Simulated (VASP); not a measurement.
A run of VASP 6.6.1 is set up as follows.

INCAR

```
SYSTEM = Mo5S8
ALGO = Normal ; EDIFF = 1E-6
ENCUT = 400 ; GGA = PS
GGA_COMPAT = .False. ; ISIF = 2
ISMEAR = 0 ; LASPH = .True.
LCHARG = .True. ; LELF = .True.
LREAL = .False. ; LVHAR = .True.
LWAVE = .False. ; NBANDS = 71
NELM = 120 ; NELMDL = -8
PREC = Accurate ; SIGMA = 0.05
```

The input KPOINTS:

```
k-points
0
Gamma
  2 2 1
  0 0 0
```

Contents of POSCAR:

```
Mo5S8
1.0
    6.3600000000      0.0000000000      0.0000000000
   -3.1800000000      5.5079220000      0.0000000000
    0.0000000000      0.0000000000     14.1500000000
Mo S
5 8
Direct
   -0.0060448161     -0.0360437203      0.1828826855
    0.0168860365      0.4982670415      0.1874361837
    0.5171606010      0.0102007617      0.1843778799
    0.5050886081      0.4981728136      0.1875164664
    0.5572302382      1.0917963254      0.3821767491
    0.3176380783      0.1660720686      0.2961172438
    0.3350061385      0.1578072456      0.0778237456
    0.3591926224      0.6948673202      0.3023872085
    0.3467376467      0.6694174318      0.0793392933
    0.8703130130      0.1655030699      0.2955288339
    0.8471725159      0.1577771072      0.0776862191
    0.8307020333      0.6376691609      0.3008615548
    0.8310363132      0.6382172805      0.0748413428
```

Potentials or basis: VASP PAW PBE potentials, release 64 (Mo_sv, S).

The run is started by

```console
$ cat potpaw_PBE.64/Mo_sv/POTCAR potpaw_PBE.64/S/POTCAR > POTCAR
$ mpirun -np 1 vasp_std > vasp.out
```

**Question.** Estimate the largest force.

**Answer.** 1.432 eV/Å.

**Question.** What does it give for the band gap on the k mesh?

**Answer.** Zero (bands 59 and 60 overlap by 0.15 eV).

Forces on the atoms (eV/Å):
```
Mo  -0.005  0.135 -0.029
Mo  -0.047  0.118 -0.008
Mo  -0.013  0.086 -0.072
Mo   0.045  0.119 -0.012
Mo   0.012 -1.421  0.173
S    0.073  0.077  0.089
S    0.016  0.099 -0.040
S   -0.003  0.223  0.104
S   -0.001  0.095  0.001
S   -0.043  0.087  0.113
S   -0.033  0.098 -0.031
S    0.000  0.138 -0.283
S   -0.001  0.148 -0.004
```

Caveat: the k points lie up to 0.57 Å⁻¹ apart; there is no dipole correction, which matters where the two faces differ; the PAW data sets were made with another functional, which shifts forces and pressure a little.

Cost: the PBEsol single point behind this (13 atoms in its input) needed 9.5 min of wall time on one MPI rank of Intel Xeon 8259CL. The host was shared with other jobs, which can slow a run.
